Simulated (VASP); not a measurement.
Crystal: Al4Cl.

```xyz
5
Lattice="-2.9642 2.9642 2.9642 2.9642 -2.9642 2.9642 2.9642 2.9642 -2.9642" Properties=species:S:1:pos:R:3 pbc="T T T"
Al    1.8692   -1.8692    1.8692
Al    1.0950    1.0950    1.0950
Al    1.8692    1.8692   -1.8692
Al   -1.8692    1.8692    1.8692
Cl    0.0000    0.0000    0.0000
```

The cell was generated, and may not be a known phase.

| Item | Value |
| --- | --- |
| Program | VASP 6.6.1 |
| Task | relaxation of cell and atoms |
| Functional | PBE |
| Potentials or basis | VASP PAW PBE potentials, release 64 (Al, Cl) |
| Cutoff | 500 eV |
| k mesh | 4 × 4 × 4 |
| Occupations | gaussian, width 0.1 eV |
| Spin | no spin polarisation |

At the start: pressure 25.8 GPa; volume 20.84 Å³/atom.

Problem. How do energy, volume and symmetry change on relaxing?

Solution. Over 13 steps the energy falls by 1452.8 meV/atom and the volume is 24.18 Å³/atom (+16.0 %); space group I-43m (No. 217, to 0.1 Å) before, Im-3m (No. 229, to 0.1 Å).

Step by step:
| step | energy change (eV) | largest force (eV/Å) | pressure (GPa) | volume (Å³) |
| --- | --- | --- | --- | --- |
| 1 | 0.0000 | 8.9414 | 25.84 | 104.18 |
| 2 | -6.3793 | 0.2411 | -4.15 | 163.51 |
| 3 | -6.5353 | 0.8621 | -2.33 | 144.43 |
| 4 | -6.5535 | 0.6722 | -2.89 | 148.52 |
| 5 | -6.5526 | 0.7146 | -2.77 | 147.53 |
| 6 | -6.7992 | 0.6617 | -2.10 | 138.22 |
| 7 | -7.0867 | 0.4907 | 1.41 | 117.59 |
| 8 | -7.1759 | 0.2994 | 0.78 | 119.18 |
| 9 | -7.2432 | 0.1198 | 0.00 | 121.63 |
| 10 | -7.2374 | 0.0598 | -1.16 | 126.64 |
| 11 | -7.2581 | 0.0186 | -0.64 | 124.10 |
| 12 | -7.2584 | 0.0274 | -0.58 | 123.83 |
| 13 | -7.2640 | 0.0070 | 0.13 | 120.88 |

Final structure:
```
CELL_PARAMETERS angstrom
-3.11481 3.11481 3.11481
3.11481 -3.11481 3.11481
3.11481 3.11481 -3.11481
ATOMIC_POSITIONS crystal
Al 0.00000 0.50118 0.00000
Al 0.49882 0.49882 0.49882
Al 0.00000 0.00000 0.50118
Al 0.50118 0.00000 0.00000
Cl 0.00000 0.00000 0.00000
```

Caveat: the k points lie up to 0.36 Å⁻¹ apart in the final cell, too coarse for converged energies and pressures of a metal; the volume moved by over 15 % at a fixed basis, so the end points are rough.

Run time: the PBE cell relaxation behind this (5 atoms in its input) took 4 min on one MPI rank of Intel Xeon 8481C. The command was `mpirun -np 1 vasp_std > vasp.out`. The host was shared with other jobs, which can slow a run.
